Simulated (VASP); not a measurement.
# MgTe in VASP: single point with PBE+D3(BJ)

Aim: the single point of MgTe with PBE+D3(BJ).

All numbers are computed with VASP 6.6.1; they aren't measurements. Logs are shortened: lines on timing, memory, paths and dates and some standing lists are left out, and cuts for length are marked.

**1. The cell of the first run**

The cell holds a slab with vacuum, 24 atoms: a = 7.385 Å, b = 7.865 Å, c = 25.352 Å, α = 90.00°, β = 90.00°, γ = 90.00°.

**2. Single point, PBE+D3(BJ)**

Input file INCAR:

```
ALGO = Normal
DIPOL = 0.5 0.5 0.500
EDIFF = 1E-6
ENCUT = 520
GGA = PE
GGA_COMPAT = False
IDIPOL = 3
ISIF = 2
ISMEAR = 0
IVDW = 12
LASPH = True
LCHARG = False
LDIPOL = True
LREAL = False
LWAVE = False
NBANDS = 66
NELM = 120
NELMDL = -8
PREC = Accurate
SIGMA = 0.03
```

Input file KPOINTS:

```
k-points
0
Gamma
  3 3 1
```

Input file POSCAR:

```
MgTe
1.0
    7.3850678162      0.0000000000      0.0000000000
    0.0000000000      7.8649287648      0.0000000000
    0.0000000000      0.0000000000     25.3520468120
Mg Te
12 12
Direct
   -0.0388749966      0.6089161439      0.2984077607
    0.4611250034      0.3910838561      0.2984077607
    0.0118532876      0.1694749650      0.3608681791
    0.5118532876      0.8305250350      0.3608681791
    0.0121456594      0.6684294166      0.4579317598
    0.5121456594      0.3315705834      0.4579317598
    0.0121475118      0.1684307104      0.5420680936
    0.5121475118      0.8315692896      0.5420680936
    0.0118619867      0.6694762260      0.6391321385
    0.5118619867      0.3305237740      0.6391321385
   -0.0388677309      0.1089168715      0.7015913782
    0.4611322691      0.8910831285      0.7015913782
    0.6179662802      0.6871289843      0.2667293682
    0.1179662802      0.3128710157      0.2667293682
    0.6309357110      0.1687457733      0.3669086838
    0.1309357110      0.8312542267      0.3669086838
    0.6349565816      0.6666149253      0.4523523549
    0.1349565816      0.3333850747      0.4523523549
    0.6349576518      0.1666141808      0.5476476579
    0.1349576518      0.8333858192      0.5476476579
    0.6309439832      0.6687444376      0.6330918983
    0.1309439832      0.3312555624      0.6330918983
    0.6179740742      0.1871258448      0.7332707271
    0.1179740742      0.8128741552      0.7332707271
```

Potentials or basis: VASP PAW PBE potentials, release 64 (Mg, Te).

Run with:

```bash
$ cat potpaw_PBE.64/Mg/POTCAR potpaw_PBE.64/Te/POTCAR > POTCAR
$ mpirun -np 1 vasp_std > vasp.out
```

OUTCAR:

```text
EDIFF = 1E-6
   ENCUT = 520
   GGA = PE
   ISIF = 2
   ISMEAR = 0
   IVDW = 12
   LASPH = True
   LREAL = False
   NELM = 120
   NELMDL = -8
   PREC = Accurate
 IVDW          = 12

 ion  position               nearest neighbor table
   1  0.961  0.609  0.298-  14 2.72  13 2.73  16 2.77
   2  0.461  0.391  0.298-  13 2.72  14 2.73  15 2.77
   3  0.012  0.169  0.361-  14 2.75  18 2.80  16 2.81  15 2.82
   4  0.512  0.831  0.361-  13 2.75  17 2.80  15 2.81  16 2.82
   5  0.012  0.668  0.458-  20 2.77  16 2.78  17 2.79  18 2.79
   6  0.512  0.332  0.458-  19 2.77  15 2.78  18 2.79  17 2.79
   7  0.012  0.168  0.542-  18 2.77  22 2.78  19 2.79  20 2.79
   8  0.512  0.832  0.542-  17 2.77  21 2.78  20 2.79  19 2.79
   9  0.012  0.669  0.639-  24 2.75  20 2.80  22 2.81  21 2.82
  10  0.512  0.331  0.639-  23 2.75  19 2.80  21 2.81  22 2.82
  11  0.961  0.109  0.702-  24 2.72  23 2.73  22 2.77
  12  0.461  0.891  0.702-  23 2.72  24 2.73  21 2.77
  13  0.618  0.687  0.267-   2 2.72   1 2.73   4 2.75
  14  0.118  0.313  0.267-   1 2.72   2 2.73   3 2.75
  15  0.631  0.169  0.367-   2 2.77   6 2.78   4 2.81   3 2.82
  16  0.131  0.831  0.367-   1 2.77   5 2.78   3 2.81   4 2.82
  17  0.635  0.667  0.452-   8 2.77   5 2.79   6 2.79   4 2.80
  18  0.135  0.333  0.452-   7 2.77   6 2.79   5 2.79   3 2.80
  19  0.635  0.167  0.548-   6 2.77   7 2.79   8 2.79  10 2.80
  20  0.135  0.833  0.548-   5 2.77   8 2.79   7 2.79   9 2.80
  21  0.631  0.669  0.633-  12 2.77   8 2.78  10 2.81   9 2.82
  22  0.131  0.331  0.633-  11 2.77   7 2.78   9 2.81  10 2.82
  23  0.618  0.187  0.733-  12 2.72  11 2.73  10 2.75
  24  0.118  0.813  0.733-  11 2.72  12 2.73   9 2.75

  LATTYP: Found a simple orthorhombic cell.
 ALAT       =     7.3850678162
 B/A-ratio  =     1.0649771892
 C/A-ratio  =     3.4328793510

  Lattice vectors:

 A1 = (   7.3850678162,   0.0000000000,   0.0000000000)
 A2 = (   0.0000000000,   7.8649287648,   0.0000000000)
 A3 = (   0.0000000000,   0.0000000000,  25.3520468120)

Analysis of symmetry for initial positions (statically):
=====================================================================
 Subroutine PRICEL returns:
 Original cell was already a primitive cell.

 Routine SETGRP: Setting up the symmetry group for a
 simple orthorhombic supercell.

 Subroutine GETGRP returns: Found  2 space group operations
 (whereof  1 operations were pure point group operations)
 out of a pool of  8 trial point group operations.

The static configuration has the point symmetry C_1 .
 The point group associated with its full space group is C_1h.

Analysis of symmetry for dynamics (positions and initial velocities):
=====================================================================
 Subroutine PRICEL returns:
 Original cell was already a primitive cell.

 Routine SETGRP: Setting up the symmetry group for a
 simple orthorhombic supercell.

 Subroutine GETGRP returns: Found  2 space group operations
 (whereof  1 operations were pure point group operations)
 out of a pool of  8 trial point group operations.

The dynamic configuration has the point symmetry C_1 .
 The point group associated with its full space group is C_1h.

 Subroutine INISYM returns: Found  2 space group operations
 (whereof  1 operations are pure point group operations),
 and found     1 'primitive' translations

----------------------------------------------------------------------------------------

                                     Primitive cell

  volume of cell :    1472.5238

  direct lattice vectors                    reciprocal lattice vectors
     7.385067816  0.000000000  0.000000000     0.135408371  0.000000000  0.000000000
     0.000000000  7.864928765  0.000000000     0.000000000  0.127146733  0.000000000
     0.000000000  0.000000000 25.352046812     0.000000000  0.000000000  0.039444547

  length of vectors
     7.385067816  7.864928765 25.352046812     0.135408371  0.127146733  0.039444547

  position of ions in fractional coordinates (direct lattice)
     0.961125003  0.608916144  0.298407761
     0.461125003  0.391083856  0.298407761
     0.011853288  0.169474965  0.360868179
     0.511853288  0.830525035  0.360868179
     0.012145659  0.668429417  0.457931760
     0.512145659  0.331570583  0.457931760
[... 16 lines left out ...]
     0.617974074  0.187125845  0.733270727
     0.117974074  0.812874155  0.733270727

  ion indices of the primitive-cell ions
   primitive index   ion index
                 1           1
                 2           2
                 3           3
                 4           4
                 5           5
                 6           6
[... 16 lines left out ...]
                23          23
                24          24

----------------------------------------------------------------------------------------

 KPOINTS: k-points

Automatic generation of k-mesh.
 Grid dimensions read from file:
 generate k-points for:    3    3    1

 Generating k-lattice:

  Cartesian coordinates                     Fractional coordinates (reciprocal lattice)
     0.045136124  0.000000000  0.000000000     0.333333333  0.000000000  0.000000000
     0.000000000  0.042382244  0.000000000     0.000000000  0.333333333  0.000000000
     0.000000000  0.000000000  0.039444547     0.000000000  0.000000000  1.000000000

  Length of vectors
     0.045136124  0.042382244  0.039444547

  Shift w.r.t. Gamma in fractional coordinates (k-lattice)
     0.000000000  0.000000000  0.000000000

 Subroutine IBZKPT returns following result:
 ===========================================

 Found      4 irreducible k-points:

 Following reciprocal coordinates:
            Coordinates               Weight
  0.000000  0.000000  0.000000      1.000000
  0.333333  0.000000  0.000000      2.000000
  0.000000  0.333333  0.000000      2.000000
  0.333333  0.333333  0.000000      4.000000
   k-points           NKPTS =      4   k-points in BZ     NKDIM =      4   number of bands    NBANDS=     66
   number of dos      NEDOS =    301   number of ions     NIONS =     24
   total plane-waves  NPLWV = 645120
   dimension x,y,z NGX =    56 NGY =   60 NGZ =  192
   dimension x,y,z NGXF=   112 NGYF=  120 NGZF=  384
   ions per type =              12  12
   NGX,Y,Z   is equivalent  to a cutoff of  12.61, 12.68, 12.59 a.u.
   NGXF,Y,Z  is equivalent  to a cutoff of  25.21, 25.37, 25.18 a.u.
 SYSTEM =  unknown system
   PREC   = accura    normal or accurate (medium, high low for compatibility)
   ISTART =      0    job   : 0-new  1-cont  2-samecut
   ICHARG =      2    charge: 1-file 2-atom 10-const
   ISPIN  =      1    spin polarized calculation?
   LNONCOLLINEAR =      F non collinear calculations
   LSORBIT =      F    spin-orbit coupling
   LASPH  =      T    aspherical Exc in radial PAW
   ENCUT  =  520.0 eV  38.22 Ry    6.18 a.u.  13.73 14.62 47.14*2*pi/ulx,y,z
   NELM   =    120;   NELMIN=  2; NELMDL= -8     # of ELM steps
   EDIFF  = 0.1E-05   stopping-criterion for ELM
   LREAL  =      F    real-space projection
   EDIFFG = 0.1E-04   stopping-criterion for IOM
   NSW    =      0    number of steps for IOM
   IBRION =     -1    ionic relax: 0-MD 1-quasi-New 2-CG
   NFREE  =      0    steps in history (QN), initial steepest desc. (CG)
   ISIF   =      2    stress and relaxation
   ISYM   =      2    0-nonsym 1-usesym 2-fastsym
   POTIM  = 0.5000    time-step for ionic-motion
   TEBEG  =    0.0;   TEEND  =   0.0 temperature during run
   PSTRESS=    0.0 pullay stress
   NELECT =      96.0000    total number of electrons
   NUPDOWN=      -1.0000    fix difference up-down
   EMIN   =  10.00;   EMAX   =-10.00  energy-range for DOS
   EFERMI =   0.00;   METHOD = LEGACY
   ISMEAR =     0;   SIGMA  =   0.03  broadening in eV -4-tet -1-fermi 0-gaus
   EFERMI_NEDOS =   21; number of points for ismear=-14 and -15
   IALGO  =     38    algorithm
   IMIX   =      4    mixing-type and parameters
     AMIX     =   0.40;   BMIX     =  1.00
     AMIX_MAG =   1.60;   BMIX_MAG =  1.00
  volume/ion in A,a.u.               =      61.36       414.05
  Fermi-wavevector in a.u.,A,eV,Ry     =   0.658887  1.245116  5.906731  0.434132
  Thomas-Fermi vector in A             =   1.730850
   LORBIT       =      0    0 simple, 1 ext, 2 COOP (PROOUT), +10 PAW based schemes
   GGA     = PE    functional components
   LHFCALC =     F    Hartree Fock is set to
   AEXX    =    0.0000 exact exchange contribution
   IVDW    =    12    specifies the selected vdW correction
   LEPSILON=     F    determine dielectric tensor
   LRPA    =     F    only Hartree local field effects (RPA)
 non-spin polarized calculation
 Gauss-broadening in eV      SIGMA  =   0.03
  energy-cutoff  :      520.00
  volume of cell :     1472.52
 maximum number of plane-waves:     39712
 NGX is ok and might be reduce to    56
   NGX = 27   NGY = 29   NGZ = 95

 number of electron      96.0000000 magnetization

 dipolmoment           0.000000      0.000000      0.000029 electrons x Angstroem

 Free energy of the ion-electron system (eV)
  ---------------------------------------------------
  ext. energy  EPLUGINS =         0.00000000
  ---------------------------------------------------
  free energy    TOTEN  =       -74.67460529 eV

  energy without entropy =      -74.67460529  energy(sigma->0) =      -74.67460529

 E-fermi :  -1.4528     XC(G=0):  -4.7586

 val. band max:       -1.6179321168   @ k =   0.0000   0.0000   0.0000
 cond. band min:       1.0653809792   @ k =   0.0000   0.0000   0.0000
 fundamental gap:      2.6833130960
 Fermi energy:        -1.4528206476

 k-point     1 :       0.0000    0.0000    0.0000
  band No.  band energies     occupation
      1     -11.7975      2.00000
      2     -11.5568      2.00000
      3     -11.2310      2.00000
      4     -11.2272      2.00000
      5     -11.2061      2.00000
      6     -11.1175      2.00000
[... 241 lines left out ...]
     59       2.6206      0.00000
     60       2.6471      0.00000
 [bands above 60 left out]

------------------------ aborting loop because EDIFF is reached ----------------------------------------

 vacuum level on the upper side and lower side of the slab       (xc-potential included)        -0.171        -0.171

 Edisp (eV)   -5.93487

 E8    (eV) :    -2.7227

  FORCE on cell =-STRESS in cart. coord.  units (eV):
  Direction    XX          YY          ZZ          XY          YZ          ZX
  --------------------------------------------------------------------------------------
  -------------------------------------------------------------------------------------
  Total      -2.59594    -2.19966    -0.23502     0.00000     0.00000    -0.00055
  in kB      -2.82451    -2.39333    -0.25571     0.00000     0.00000    -0.00060
  external pressure =       -1.82 kB  Pullay stress =        0.00 kB

 VOLUME and BASIS-vectors are now :
 -----------------------------------------------------------------------------
  energy-cutoff  :      520.00
  volume of cell :     1472.52
      direct lattice vectors                 reciprocal lattice vectors
     7.385067816  0.000000000  0.000000000     0.135408371  0.000000000  0.000000000
     0.000000000  7.864928765  0.000000000     0.000000000  0.127146733  0.000000000
     0.000000000  0.000000000 25.352046812     0.000000000  0.000000000  0.039444547

 POSITION                                       TOTAL-FORCE (eV/Angst)
 -----------------------------------------------------------------------------------
      7.09797      4.78908      7.56525        -0.044024     -0.013860     -0.004756
      3.40544      3.07585      7.56525        -0.044024      0.013860     -0.004756
      0.08754      1.33291      9.14875        -0.003922     -0.026974     -0.017037
      3.78007      6.53202      9.14875        -0.003922      0.026974     -0.017037
      0.08970      5.25715     11.60951         0.013213     -0.009094      0.007798
      3.78223      2.60778     11.60951         0.013213      0.009094      0.007798
[... 16 lines left out ...]
      4.56378      1.47173     18.58991         0.025185     -0.013461     -0.014698
      0.87125      6.39320     18.58991         0.025185      0.013461     -0.014698
 -----------------------------------------------------------------------------------
    total drift:                               -0.000676      0.000000      0.000000

  FREE ENERGIE OF THE ION-ELECTRON SYSTEM (eV)
  ---------------------------------------------------
  free  energy   TOTEN  =       -80.6094766953 eV

  energy  without entropy=      -80.6094766953  energy(sigma->0) =      -80.60947670

 vacuum level on the upper side and lower side of the slab         4.127         4.127
```

Wall time 40 min (1 thread of Intel Xeon 8259CL, shared host); peak memory 1.2 GiB.

What came out:

* Free energy: -80.6095 eV
* Largest force: 0.046 eV/Å
* Band gap on the k mesh: 2.68 eV
* Dispersion energy per atom: -0.247 eV

Forces in eV/Å, atoms in the order of the input:
```
Mg  -0.044 -0.014 -0.005
Mg  -0.044  0.014 -0.005
Mg  -0.004 -0.027 -0.017
Mg  -0.004  0.027 -0.017
Mg   0.013 -0.009  0.008
Mg   0.013  0.009  0.008
Mg   0.013 -0.009 -0.008
Mg   0.013  0.009 -0.008
Mg  -0.004 -0.027  0.017
Mg  -0.004  0.027  0.017
Mg  -0.044 -0.014  0.005
Mg  -0.044  0.014  0.005
Te   0.025 -0.014  0.015
Te   0.025  0.014  0.015
Te   0.035 -0.011  0.001
Te   0.035  0.011  0.001
Te  -0.026 -0.005  0.016
Te  -0.026  0.005  0.016
Te  -0.026 -0.005 -0.016
Te  -0.026  0.005 -0.016
Te   0.035 -0.011 -0.001
Te   0.035  0.011 -0.001
Te   0.025 -0.013 -0.015
Te   0.025  0.013 -0.015
```

Caveat: spin-orbit coupling is left out, which moves the levels of the heavy elements.
